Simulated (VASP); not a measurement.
# Al (Im-3m) in VASP: a series of runs

Runs on Al. Level: PBE. Tasks: relaxation of cell and atoms.

Everything below comes from runs of VASP 6.6.1. Logs are shortened: lines on timing, memory, paths and dates and some standing lists are left out, and cuts for length are marked.

## (1) The cell of the first run

The structure is cubic, space group Im-3m (No. 229). Conventional cell: a = 3.239 Å, b = 3.239 Å, c = 3.239 Å, α = 90.00°, β = 90.00°, γ = 90.00°. Al (site symmetry m-3m) has 14 Al at 2.80 to 3.24 Å within 3.7 Å.

## (2) Relaxation of cell and atoms, PBE

File INCAR:

```
PREC = Accurate
ENCUT = 600
EDIFF = 1E-7
ISMEAR = 0
SIGMA = 0.1
LREAL = False
LASPH = True
NELM = 60
ALGO = Normal
ISIF = 3
LWAVE = False
LCHARG = False
GGA = PE
IBRION = 2
NSW = 80
EDIFFG = -0.01
```

File KPOINTS:

```
regular mesh
0
Gamma
  14 14 14
```

File POSCAR:

```
Al
1.0
    3.2385304571      0.0000000000      0.0000000000
    0.0000000000      3.2385304571      0.0000000000
    0.0000000000      0.0000000000      3.2385304571
Al
2
Direct
    0.0000000000      0.0000000000      0.0000000000
    0.5000000000      0.5000000000      0.5000000000
```

Potentials or basis: VASP PAW PBE potentials, release 64 (Al).

The run is started by

```bash
$ cat potpaw_PBE.64/Al/POTCAR > POTCAR
$ mpirun -np 1 vasp_std > vasp.out
```

OUTCAR:

```text
PREC = Accurate
   ENCUT = 600
   EDIFF = 1E-7
   ISMEAR = 0
   LREAL = False
   LASPH = True
   NELM = 60
   ISIF = 3
   GGA = PE
   IBRION = 2
   NSW = 80
   EDIFFG = -0.01

 ion  position               nearest neighbor table
   1  0.000  0.000  0.000-   2 2.80   2 2.80   2 2.80   2 2.80   2 2.80   2 2.80   2 2.80   2 2.80

   2  0.500  0.500  0.500-   1 2.80   1 2.80   1 2.80   1 2.80   1 2.80   1 2.80   1 2.80   1 2.80

  LATTYP: Found a simple cubic cell.
 ALAT       =     3.2385304571

  Lattice vectors:

 A1 = (   3.2385304571,   0.0000000000,   0.0000000000)
 A2 = (   0.0000000000,   3.2385304571,   0.0000000000)
 A3 = (   0.0000000000,   0.0000000000,   3.2385304571)

Analysis of symmetry for initial positions (statically):
=====================================================================
 Subroutine PRICEL returns following result:

  LATTYP: Found a body centered cubic cell.
 ALAT       =     3.2385304571

  Lattice vectors:

 A1 = (   1.6192652285,   1.6192652285,  -1.6192652285)
 A2 = (  -1.6192652285,   1.6192652285,   1.6192652285)
 A3 = (   1.6192652285,  -1.6192652285,   1.6192652285)

   2 primitive cells build up your supercell.

 Routine SETGRP: Setting up the symmetry group for a
 simple cubic supercell.

 Subroutine GETGRP returns: Found 48 space group operations
 (whereof 48 operations were pure point group operations)
 out of a pool of 48 trial point group operations.

The static configuration has the point symmetry O_h .

Analysis of symmetry for dynamics (positions and initial velocities):
=====================================================================
 Subroutine PRICEL returns following result:

  LATTYP: Found a body centered cubic cell.
 ALAT       =     3.2385304571

  Lattice vectors:

 A1 = (   1.6192652285,   1.6192652285,  -1.6192652285)
 A2 = (  -1.6192652285,   1.6192652285,   1.6192652285)
 A3 = (   1.6192652285,  -1.6192652285,   1.6192652285)

   2 primitive cells build up your supercell.

 Routine SETGRP: Setting up the symmetry group for a
 simple cubic supercell.

 Subroutine GETGRP returns: Found 48 space group operations
 (whereof 48 operations were pure point group operations)
 out of a pool of 48 trial point group operations.

The dynamic configuration has the point symmetry O_h .

 Subroutine INISYM returns: Found 48 space group operations
 (whereof 48 operations are pure point group operations),
 and found     2 'primitive' translations

----------------------------------------------------------------------------------------

                                     Primitive cell

  volume of cell :      16.9830

  direct lattice vectors                    reciprocal lattice vectors
     1.619265229  1.619265229 -1.619265229     0.308782027  0.308782027  0.000000000
    -1.619265229  1.619265229  1.619265229     0.000000000  0.308782027  0.308782027
     1.619265229 -1.619265229  1.619265229     0.308782027  0.000000000  0.308782027

  length of vectors
     2.804649647  2.804649647  2.804649647     0.436683731  0.436683731  0.436683731

  position of ions in fractional coordinates (direct lattice)
     0.000000000  0.000000000  0.000000000

  ion indices of the primitive-cell ions
   primitive index   ion index
                 1           1

----------------------------------------------------------------------------------------

[... 69 lines left out ...]
   EDIFF  = 0.1E-06   stopping-criterion for ELM
   LREAL  =      F    real-space projection
   EDIFFG = -.1E-01   stopping-criterion for IOM
   NSW    =     80    number of steps for IOM
   IBRION =      2    ionic relax: 0-MD 1-quasi-New 2-CG
   NFREE  =      1    steps in history (QN), initial steepest desc. (CG)
   ISIF   =      3    stress and relaxation
   ISYM   =      2    0-nonsym 1-usesym 2-fastsym
   POTIM  = 0.5000    time-step for ionic-motion
   TEBEG  =    0.0;   TEEND  =   0.0 temperature during run
   PSTRESS=    0.0 pullay stress
   NELECT =       6.0000    total number of electrons
   NUPDOWN=      -1.0000    fix difference up-down
   EMIN   =  10.00;   EMAX   =-10.00  energy-range for DOS
   EFERMI =   0.00;   METHOD = LEGACY
   ISMEAR =     0;   SIGMA  =   0.10  broadening in eV -4-tet -1-fermi 0-gaus
   EFERMI_NEDOS =   21; number of points for ismear=-14 and -15
   IALGO  =     38    algorithm
   IMIX   =      4    mixing-type and parameters
     AMIX     =   0.40;   BMIX     =  1.00
     AMIX_MAG =   1.60;   BMIX_MAG =  1.00
  volume/ion in A,a.u.               =      16.98       114.61
  Fermi-wavevector in a.u.,A,eV,Ry     =   0.918566  1.735839 11.480111  0.843764
  Thomas-Fermi vector in A             =   2.043663
   LORBIT       =      0    0 simple, 1 ext, 2 COOP (PROOUT), +10 PAW based schemes
   GGA     = PE    functional components
   LHFCALC =     F    Hartree Fock is set to
   AEXX    =    0.0000 exact exchange contribution
   IVDW    =     0    specifies the selected vdW correction
   LEPSILON=     F    determine dielectric tensor
   LRPA    =     F    only Hartree local field effects (RPA)
 conjugate gradient relaxation of ions
 non-spin polarized calculation
 Gauss-broadening in eV      SIGMA  =   0.10
  energy-cutoff  :      600.00
  volume of cell :       33.97
 maximum number of plane-waves:      1149
 NGX is ok and might be reduce to    28
   NGX = 13   NGY = 13   NGZ = 13

--------------------------------------- Ionic step        1  -------------------------------------------

 number of electron       6.0000000 magnetization

 Free energy of the ion-electron system (eV)
  ---------------------------------------------------
  ext. energy  EPLUGINS =         0.00000000
  ---------------------------------------------------
  free energy    TOTEN  =        -7.30891288 eV

  energy without entropy =       -7.30570687  energy(sigma->0) =       -7.30730987

------------------------ aborting loop because EDIFF is reached ----------------------------------------

  FORCE on cell =-STRESS in cart. coord.  units (eV):
  Direction    XX          YY          ZZ          XY          YZ          ZX
  --------------------------------------------------------------------------------------
  -------------------------------------------------------------------------------------
  Total       -0.0554212     -0.0554212     -0.0554212      0.0000000      0.0000000     -0.0000000
  in kB       -2.6142203     -2.6142203     -2.6142203      0.0000000      0.0000000     -0.0000000
  external PRESSURE =      -2.6142203 kB  Pullay stress =       0.0000000 kB

 VOLUME and BASIS-vectors are now :
 -----------------------------------------------------------------------------
  energy-cutoff  :      600.00
  volume of cell :       33.97
      direct lattice vectors                 reciprocal lattice vectors
     3.238530457  0.000000000  0.000000000     0.308782027  0.000000000  0.000000000
     0.000000000  3.238530457  0.000000000     0.000000000  0.308782027  0.000000000
     0.000000000  0.000000000  3.238530457     0.000000000  0.000000000  0.308782027

 POSITION                                       TOTAL-FORCE (eV/Angst)
 -----------------------------------------------------------------------------------
      0.00000      0.00000      0.00000         0.000000      0.000000      0.000000
      1.61927      1.61927      1.61927        -0.000000     -0.000000     -0.000000
 -----------------------------------------------------------------------------------
    total drift:                               -0.000000     -0.000000     -0.000000

  FREE ENERGIE OF THE ION-ELECTRON SYSTEM (eV)
  ---------------------------------------------------
  free  energy   TOTEN  =        -7.3089128769 eV

  energy  without entropy=       -7.3057068703  energy(sigma->0) =       -7.30730987

--------------------------------------- Ionic step        2  -------------------------------------------

 number of electron       6.0000000 magnetization

 Free energy of the ion-electron system (eV)
  ---------------------------------------------------
  ext. energy  EPLUGINS =         0.00000000
  ---------------------------------------------------
  free energy    TOTEN  =        -7.30901945 eV

  energy without entropy =       -7.30579449  energy(sigma->0) =       -7.30740697

 E-fermi :   7.7720     XC(G=0): -10.1115

 val. band max:        7.7398400125   @ k =   0.4286   0.2143   0.0000
 cond. band min:       7.7935395916   @ k =   0.5000   0.2857   0.2143
 fundamental gap:      0.0536995791
 Fermi energy:         7.7719903990

 k-point     1 :       0.0000    0.0000    0.0000
  band No.  band energies     occupation
      1      -3.2156      2.00000
      2       9.5704      0.00000
      3       9.5704      0.00000
      4       9.5704      0.00000
      5      10.7693      0.00000
      6      10.7693      0.00000
      7      13.0403      0.00000
[... 221 lines left out ...]
 k-point    24 :       0.3571    0.2143    0.0000
  band No.  band energies     occupation
      1      -0.7790      2.00000
      2       3.1445      2.00000
      3       6.9986      2.00000
      4      10.7541      0.00000
      5      11.7333      0.00000
      6      13.8906      0.00000
      7      15.2913      0.00000

 [... further k-points ...]

------------------------ aborting loop because EDIFF is reached ----------------------------------------

  FORCE on cell =-STRESS in cart. coord.  units (eV):
  Direction    XX          YY          ZZ          XY          YZ          ZX
  --------------------------------------------------------------------------------------
  -------------------------------------------------------------------------------------
  Total        0.0033285      0.0033285      0.0033285      0.0000000     -0.0000000     -0.0000000
  in kB        0.1576366      0.1576366      0.1576366      0.0000000     -0.0000000     -0.0000000
  external PRESSURE =       0.1576366 kB  Pullay stress =       0.0000000 kB

 VOLUME and BASIS-vectors are now :
 -----------------------------------------------------------------------------
  energy-cutoff  :      600.00
  volume of cell :       33.83
      direct lattice vectors                 reciprocal lattice vectors
     3.234201087  0.000000000 -0.000000000     0.309195369 -0.000000000  0.000000000
     0.000000000  3.234201087  0.000000000    -0.000000000  0.309195369 -0.000000000
    -0.000000000  0.000000000  3.234201087     0.000000000 -0.000000000  0.309195369

 POSITION                                       TOTAL-FORCE (eV/Angst)
 -----------------------------------------------------------------------------------
      0.00000      0.00000      0.00000         0.000000     -0.000000     -0.000000
      1.61710      1.61710      1.61710        -0.000000      0.000000      0.000000
 -----------------------------------------------------------------------------------
    total drift:                               -0.000000     -0.000000     -0.000000

  FREE ENERGIE OF THE ION-ELECTRON SYSTEM (eV)
  ---------------------------------------------------
  free  energy   TOTEN  =        -7.3090194527 eV

  energy  without entropy=       -7.3057944905  energy(sigma->0) =       -7.30740697

 reached required accuracy - stopping structural energy minimisation
```

Wall time 20 s (1 thread of Intel Xeon 6975P-C (Granite Rapids), shared host); peak memory 0.15 GiB.

Results:

```
Free energy                            : -7.3090 eV
Relaxed volume                         : 16.91 Å³/atom
Relaxed cell                           : a = 3.234 Å, b = 3.234 Å, c = 3.234 Å, α = 90.00°, β = 90.00°, γ = 90.00°
Space group after relaxing (to 0.05 Å) : Im-3m (No. 229)
Energy gained by relaxing              : 0.1 meV/atom
Ionic steps                            : 2
Pressure after relaxing                : 0.0 GPa
Band gap on the k mesh                 : zero (band 3 reaches 12.68 eV, above the bottom of band 4 at 3.91 eV)
```

The path:
```csv
step,energy change (eV),largest force (eV/Å),pressure (GPa),volume (Å³)
1,0.0000,0.0000,-0.26,33.97
2,-0.0001,0.0000,0.02,33.83
```

Final structure:
```
Al
1.0
     3.23420    0.00000    0.00000
     0.00000    3.23420    0.00000
     0.00000    0.00000    3.23420
Al
2
Cartesian
  0.0000 0.0000 0.0000
  1.6171 1.6171 1.6171
```

[end of part 1 of 2]
